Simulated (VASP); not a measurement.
# GaAs (F-43m) in VASP: a series of runs

The runs below take GaAs through single point, relaxation of cell and atoms, with PBEsol, PBE0.

Everything below comes from runs of VASP 6.6.1. Logs are shortened: lines on timing, memory, paths and dates and some standing lists are left out, and cuts for length are marked.

## 1. The cell of the first run

It takes space group F-43m (No. 216, cubic). Conventional cell: a = 5.658 Å, b = 5.658 Å, c = 5.658 Å, α = 90.00°, β = 90.00°, γ = 90.00°. Ga (site symmetry -43m) has 4 As at 2.45 Å within 3.2 Å. As (site symmetry -43m) has 4 Ga at 2.45 Å within 3.2 Å.

## 2. Single point, PBEsol

INCAR reads:

```
ALGO = Normal
EDIFF = 1E-6
ENCUT = 520
GGA = PS
ISIF = 2
ISMEAR = 0
LASPH = True
LCHARG = False
LREAL = False
LWAVE = False
NBANDS = 16
NELM = 100
PREC = Accurate
SIGMA = 0.02
```

KPOINTS reads:

```
k-points
0
Gamma
  12 12 12
```

POSCAR reads:

```
GaAs
1.0
    0.0000000000      2.8291375187      2.8291375187
    2.8291375187      0.0000000000      2.8291375187
    2.8291375187      2.8291375187      0.0000000000
Ga As
1 1
Direct
    0.0000000000      0.0000000000      0.0000000000
    0.2500000000      0.2500000000      0.2500000000
```

Potentials or basis: VASP PAW PBE potentials, release 64 (Ga_d, As).

Started as:

```bash
cat potpaw_PBE.64/Ga_d/POTCAR potpaw_PBE.64/As/POTCAR > POTCAR
mpirun -np 1 vasp_std > vasp.out
```

OUTCAR:

```text
EDIFF = 1E-6
   ENCUT = 520
   GGA = PS
   ISIF = 2
   ISMEAR = 0
   LASPH = True
   LREAL = False
   NELM = 100
   PREC = Accurate

 ion  position               nearest neighbor table
   1  0.000  0.000  0.000-   2 2.45   2 2.45   2 2.45   2 2.45
   2  0.250  0.250  0.250-   1 2.45   1 2.45   1 2.45   1 2.45

  LATTYP: Found a face centered cubic cell.
 ALAT       =     5.6582750374

  Lattice vectors:

 A1 = (   0.0000000000,   2.8291375187,   2.8291375187)
 A2 = (   2.8291375187,   0.0000000000,   2.8291375187)
 A3 = (   2.8291375187,   2.8291375187,   0.0000000000)

Analysis of symmetry for initial positions (statically):
=====================================================================
 Subroutine PRICEL returns:
 Original cell was already a primitive cell.

 Routine SETGRP: Setting up the symmetry group for a
 face centered cubic supercell.

 Subroutine GETGRP returns: Found 24 space group operations
 (whereof 24 operations were pure point group operations)
 out of a pool of 48 trial point group operations.

The static configuration has the point symmetry T_d .

Analysis of symmetry for dynamics (positions and initial velocities):
=====================================================================
 Subroutine PRICEL returns:
 Original cell was already a primitive cell.

 Routine SETGRP: Setting up the symmetry group for a
 face centered cubic supercell.

 Subroutine GETGRP returns: Found 24 space group operations
 (whereof 24 operations were pure point group operations)
 out of a pool of 48 trial point group operations.

The dynamic configuration has the point symmetry T_d .

 Subroutine INISYM returns: Found 24 space group operations
 (whereof 24 operations are pure point group operations),
 and found     1 'primitive' translations

----------------------------------------------------------------------------------------

                                     Primitive cell

  volume of cell :      45.2889

  direct lattice vectors                    reciprocal lattice vectors
     0.000000000  2.829137519  2.829137519    -0.176732307  0.176732307  0.176732307
     2.829137519  0.000000000  2.829137519     0.176732307 -0.176732307  0.176732307
     2.829137519  2.829137519  0.000000000     0.176732307  0.176732307 -0.176732307

  length of vectors
     4.001004649  4.001004649  4.001004649     0.306109335  0.306109335  0.306109335

  position of ions in fractional coordinates (direct lattice)
     0.000000000  0.000000000  0.000000000
[... 73 lines left out ...]
   LNONCOLLINEAR =      F non collinear calculations
   LSORBIT =      F    spin-orbit coupling
   LASPH  =      T    aspherical Exc in radial PAW
   ENCUT  =  520.0 eV  38.22 Ry    6.18 a.u.   7.44  7.44  7.44*2*pi/ulx,y,z
   NELM   =    100;   NELMIN=  2; NELMDL= -5     # of ELM steps
   EDIFF  = 0.1E-05   stopping-criterion for ELM
   LREAL  =      F    real-space projection
   EDIFFG = 0.1E-04   stopping-criterion for IOM
   NSW    =      0    number of steps for IOM
   IBRION =     -1    ionic relax: 0-MD 1-quasi-New 2-CG
   NFREE  =      0    steps in history (QN), initial steepest desc. (CG)
   ISIF   =      2    stress and relaxation
   ISYM   =      2    0-nonsym 1-usesym 2-fastsym
   POTIM  = 0.5000    time-step for ionic-motion
   TEBEG  =    0.0;   TEEND  =   0.0 temperature during run
   PSTRESS=    0.0 pullay stress
   NELECT =      18.0000    total number of electrons
   NUPDOWN=      -1.0000    fix difference up-down
   EMIN   =  10.00;   EMAX   =-10.00  energy-range for DOS
   EFERMI =   0.00;   METHOD = LEGACY
   ISMEAR =     0;   SIGMA  =   0.02  broadening in eV -4-tet -1-fermi 0-gaus
   EFERMI_NEDOS =   21; number of points for ismear=-14 and -15
   IALGO  =     38    algorithm
   IMIX   =      4    mixing-type and parameters
     AMIX     =   0.40;   BMIX     =  1.00
     AMIX_MAG =   1.60;   BMIX_MAG =  1.00
  volume/ion in A,a.u.               =      22.64       152.81
  Fermi-wavevector in a.u.,A,eV,Ry     =   1.203654  2.274576 19.711884  1.448783
  Thomas-Fermi vector in A             =   2.339401
   LORBIT       =      0    0 simple, 1 ext, 2 COOP (PROOUT), +10 PAW based schemes
   GGA     = PS    functional components
   LHFCALC =     F    Hartree Fock is set to
   AEXX    =    0.0000 exact exchange contribution
   IVDW    =     0    specifies the selected vdW correction
   LEPSILON=     F    determine dielectric tensor
   LRPA    =     F    only Hartree local field effects (RPA)
 non-spin polarized calculation
 Gauss-broadening in eV      SIGMA  =   0.02
  energy-cutoff  :      520.00
  volume of cell :       45.29
 maximum number of plane-waves:      1243
 NGX is ok and might be reduce to    30
   NGX = 15   NGY = 15   NGZ = 15

 number of electron      17.9999993 magnetization

 Free energy of the ion-electron system (eV)
  ---------------------------------------------------
  ext. energy  EPLUGINS =         0.00000000
  ---------------------------------------------------
  free energy    TOTEN  =        -9.09250397 eV

  energy without entropy =       -9.09250397  energy(sigma->0) =       -9.09250397

 E-fermi :   3.9408     XC(G=0):  -9.7624

 val. band max:        3.7805741427   @ k =   0.0000   0.0000   0.0000
 cond. band min:       4.2187468822   @ k =   0.0000   0.0000   0.0000
 fundamental gap:      0.4381727394
 Fermi energy:         3.9407868539

 k-point     1 :       0.0000    0.0000    0.0000
  band No.  band energies     occupation
      1     -10.9881      2.00000
      2     -10.9881      2.00000
      3     -10.9881      2.00000
      4     -10.9086      2.00000
      5     -10.9086      2.00000
      6      -8.9542      2.00000
[... 433 lines left out ...]
      3     -10.9614      2.00000
      4     -10.9094      2.00000
      5     -10.9058      2.00000
      6      -6.9951      2.00000
[... 8 lines left out ...]
     15      14.0909      0.00000
     16      14.7605      0.00000

 [... further k-points ...]
[... 5 lines left out ...]
  --------------------------------------------------------------------------------------
  -------------------------------------------------------------------------------------
  Total        0.0556112      0.0556112      0.0556112      0.0000000     -0.0000000      0.0000000
  in kB        1.9673448      1.9673448      1.9673448      0.0000000     -0.0000000      0.0000000
  external PRESSURE =       1.9673448 kB  Pullay stress =       0.0000000 kB

 VOLUME and BASIS-vectors are now :
 -----------------------------------------------------------------------------
  energy-cutoff  :      520.00
  volume of cell :       45.29
      direct lattice vectors                 reciprocal lattice vectors
     0.000000000  2.829137519  2.829137519    -0.176732307  0.176732307  0.176732307
     2.829137519  0.000000000  2.829137519     0.176732307 -0.176732307  0.176732307
     2.829137519  2.829137519  0.000000000     0.176732307  0.176732307 -0.176732307

 POSITION                                       TOTAL-FORCE (eV/Angst)
 -----------------------------------------------------------------------------------
      0.00000      0.00000      0.00000         0.000000      0.000000      0.000000
      1.41457      1.41457      1.41457        -0.000000     -0.000000     -0.000000
 -----------------------------------------------------------------------------------
    total drift:                                0.000000      0.000000      0.000000

  FREE ENERGIE OF THE ION-ELECTRON SYSTEM (eV)
  ---------------------------------------------------
  free  energy   TOTEN  =        -9.0925039734 eV

  energy  without entropy=       -9.0925039734  energy(sigma->0) =       -9.09250397
```

OSZICAR:

```text
N       E                     dE             d eps       ncg     rms          rms(c)
DAV:   1     0.813818621817E+02    0.81382E+02   -0.88991E+03  2384   0.155E+03
DAV:   2    -0.282355196034E+01   -0.84205E+02   -0.80344E+02  2640   0.306E+02
DAV:   3    -0.919504950746E+01   -0.63715E+01   -0.63498E+01  2728   0.661E+01
DAV:   4    -0.928943920523E+01   -0.94390E-01   -0.94373E-01  2920   0.877E+00
DAV:   5    -0.929074387433E+01   -0.13047E-02   -0.13047E-02  2800   0.932E-01    0.293E+00
DAV:   6    -0.912553000718E+01    0.16521E+00   -0.22476E-01  3568   0.917E+00    0.173E+00
DAV:   7    -0.909409969739E+01    0.31430E-01   -0.58744E-02  3432   0.202E+00    0.534E-01
DAV:   8    -0.909229107818E+01    0.18086E-02   -0.91989E-03  2896   0.109E+00    0.105E-01
DAV:   9    -0.909245219184E+01   -0.16111E-03   -0.68393E-04  2888   0.323E-01    0.421E-02
DAV:  10    -0.909248342210E+01   -0.31230E-04   -0.50288E-05  3464   0.713E-02    0.226E-02
DAV:  11    -0.909250396941E+01   -0.20547E-04   -0.23631E-05  2584   0.488E-02    0.263E-03
DAV:  12    -0.909250397336E+01   -0.39495E-08   -0.79029E-07  2296   0.140E-02
   1 F= -.90925040E+01 E0= -.90925040E+01  d E =-.264872E-32
```

stdout:

```text
POSCAR found type information on POSCAR GaAs
 POSCAR found :  2 types and       2 ions
 scaLAPACK will be used
 -----------------------------------------------------------------------------
|                                                                             |
|                                                                             |
|     You enforced a specific xc type in the INCAR file but a different       |
|     I HOPE YOU KNOW WHAT YOU ARE DOING!                                     |
|                                                                             |
 -----------------------------------------------------------------------------

 LDA part: xc-table for (Slater+PW92), standard interpolation
 POSCAR, INCAR and KPOINTS ok, starting setup
 FFT: planning ... GRIDC
 FFT: planning ... GRID_SOFT
 FFT: planning ... GRID
 WAVECAR not read
 entering main loop
```

Run time: 63 s. Hardware: 1 thread of Intel Xeon Platinum 8259CL at 2.50GHz (Skylake/Cascade Lake), shared host; peak memory 0.2 GiB.

Results:

```yaml
Free_energy: -9.0925 eV
Pressure: 0.2 GPa
Band_gap_on_the_k_mesh: 0.44 eV, direct
```

Caveat: the PAW data sets were made with another functional, which shifts forces and pressure a little. As with any semilocal functional, this PBEsol gap is likely too small.

## 3. Relaxation of cell and atoms, PBEsol

This run uses another cell than the first one, of 22.59 Å³/atom, 0.998 times its volume.

INCAR reads:

```
SYSTEM = GaAs
PREC     = Accurate       ! precision mode
ENCUT    = 600            ! plane-wave cutoff, eV
EDIFF    = 1E-6           ! SCF threshold, eV
ISMEAR   = 0              ! smearing method
SIGMA    = 0.02           ! smearing width, eV
LREAL    = .FALSE.        ! projectors in reciprocal space
LASPH    = .TRUE.         ! aspherical terms in the spheres
NELM     = 100            ! most SCF steps
ALGO     = Normal         ! electronic algorithm
ISIF     = 3              ! what is computed and relaxed
LWAVE    = .FALSE.        ! write WAVECAR
LCHARG   = .FALSE.        ! write CHGCAR
GGA      = PS             ! functional
IBRION   = 2              ! ionic algorithm
NSW      = 100            ! ionic steps
EDIFFG   = -0.005         ! ionic threshold
```

KPOINTS reads:

```
regular mesh
0
G
  12 12 12
  0 0 0
```

POSCAR reads:

```
GaAs
1.0
    0.0000000000      2.8268500000      2.8268500000
    2.8268500000      0.0000000000      2.8268500000
    2.8268500000      2.8268500000      0.0000000000
Ga As
1 1
Direct
    0.0000000000      0.0000000000      0.0000000000
    0.2500000000      0.2500000000      0.2500000000
```

Potentials or basis: VASP PAW PBE potentials, release 64 (Ga_d, As).

Started as:

```bash
cat potpaw_PBE.64/Ga_d/POTCAR potpaw_PBE.64/As/POTCAR > POTCAR
mpirun -np 1 vasp_std > vasp.out
```

OUTCAR:

```text
SYSTEM = GaAs
   PREC = Accurate
   ENCUT = 600
   EDIFF = 1E-6
   ISMEAR = 0
   LREAL = .FALSE.
   LASPH = .TRUE.
   NELM = 100
   ISIF = 3
   GGA = PS
   IBRION = 2
   NSW = 100
   EDIFFG = -0.005

 ion  position               nearest neighbor table
   1  0.000  0.000  0.000-   2 2.45   2 2.45   2 2.45   2 2.45
   2  0.250  0.250  0.250-   1 2.45   1 2.45   1 2.45   1 2.45

  LATTYP: Found a face centered cubic cell.
 ALAT       =     5.6537000000

  Lattice vectors:

 A1 = (   0.0000000000,   2.8268500000,   2.8268500000)
 A2 = (   2.8268500000,   0.0000000000,   2.8268500000)
 A3 = (   2.8268500000,   2.8268500000,   0.0000000000)

Analysis of symmetry for initial positions (statically):
[... 260 lines left out ...]
 fundamental gap:      0.4194223919
 Fermi energy:         3.8466372749

 k-point     1 :       0.0000    0.0000    0.0000
  band No.  band energies     occupation
      1     -11.0074      2.00000
      2     -11.0074      2.00000
      3     -11.0074      2.00000
      4     -10.9285      2.00000
      5     -10.9285      2.00000
      6      -8.9596      2.00000
      7       3.7570      2.00000
      8       3.7570      2.00000
      9       3.7570      2.00000
     10       4.1764      0.00000
     11       7.4470      0.00000
     12       7.4470      0.00000
     13       7.4470      0.00000
[... 354 lines left out ...]
  band No.  band energies     occupation
      1     -11.0917      2.00000
      2     -10.9844      2.00000
      3     -10.9810      2.00000
      4     -10.9294      2.00000
      5     -10.9258      2.00000
      6      -7.0091      2.00000
      7      -2.7404      2.00000
      8       0.9164      2.00000
      9       2.2812      2.00000
     10       6.0390      0.00000
     11       8.2340      0.00000
     12       9.2501      0.00000
     13      11.6140      0.00000

 [... further k-points ...]
[... 5 lines left out ...]
  --------------------------------------------------------------------------------------
  -------------------------------------------------------------------------------------
  Total        0.0040555      0.0040555      0.0040555      0.0000000      0.0000000     -0.0000000
  in kB        0.1431073      0.1431073      0.1431073      0.0000000      0.0000000     -0.0000000
  external PRESSURE =       0.1431073 kB  Pullay stress =       0.0000000 kB
[... 17 lines left out ...]
  FREE ENERGIE OF THE ION-ELECTRON SYSTEM (eV)
  ---------------------------------------------------
  free  energy   TOTEN  =        -9.0924564584 eV

  energy  without entropy=       -9.0924564584  energy(sigma->0) =       -9.09245646

 reached required accuracy - stopping structural energy minimisation
```

It took 76 s on 1 thread of Intel Xeon Platinum 8259CL at 2.50GHz (Skylake/Cascade Lake), shared host; peak memory 0.22 GiB.

What came out:

```yaml
Free_energy: -9.0925 eV
Relaxed_volume: 22.70 Å³/atom
Relaxed_cell: a = 4.004 Å, b = 4.004 Å, c = 4.004 Å, α = 60.00°, β = 60.00°, γ = 60.00°
Space_group_after_relaxing_to_0.05_Å: F-43m (No. 216)
Energy_gained_by_relaxing: 0.1 meV/atom
Ionic_steps: 3
Pressure_after_relaxing: 0.0 GPa
Band_gap_on_the_k_mesh: 0.42 eV, direct
```

The path:
```tsv
step	energy change (eV)	largest force (eV/Å)	pressure (GPa)	volume (Å³)
1	0.0000	0.0000	0.34	45.18
2	-0.0002	0.0000	-0.19	45.49
3	-0.0002	0.0000	0.01	45.40
```

Final structure:
```
CELL_PARAMETERS angstrom
0.00000 2.83152 2.83152
2.83152 0.00000 2.83152
2.83152 2.83152 0.00000
ATOMIC_POSITIONS crystal
Ga 0.00000 0.00000 0.00000
As 0.25000 0.25000 0.25000
```

Caveat: the PAW data sets were made with another functional, which shifts forces and pressure a little. A k mesh can miss the band edges.

(Continued in part 2 of 2.)
